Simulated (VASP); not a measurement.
A run of VASP 6.6.1:

The input INCAR:

```
SYSTEM = Ru
ALGO = Fast
EDIFF = 1E-7
ENCUT = 520
GGA = PS
ISIF = 2
ISMEAR = 0
LASPH = .TRUE.
LCHARG = .FALSE.
LREAL = .FALSE.
LWAVE = .FALSE.
NBANDS = 21
NELM = 60
PREC = Accurate
SIGMA = 0.15
```

Contents of KPOINTS:

```
k-points
0
G
  18 18 10
  0 0 0
```

Contents of POSCAR:

```
Ru
1.0
    2.6896847532      0.0000000000      0.0000000000
   -1.3448423766      2.3293353245      0.0000000000
    0.0000000000      0.0000000000      4.2523798378
Ru
2
Direct
    0.2986452533      0.6666666667      0.2500000000
    0.7013547467      0.3333333333      0.7500000000
```

Potentials or basis: VASP PAW PBE potentials, release 64 (Ru_pv).

Launch:

```sh
$ cat potpaw_PBE.64/Ru_pv/POTCAR > POTCAR
$ mpirun -np 1 vasp_std > vasp.out
```

Hardware: 1 thread of AMD EPYC 9R45 96-Core Processor (Zen 5), with other jobs on the host.

**Question.** Estimate the wall time of this run.

**Answer.** Run time: 4 min on 1 thread of AMD EPYC 9R45 96-Core Processor (Zen 5), on a shared host, peak memory 0.46 GiB. Counts: scf iterations 14, k points 984.
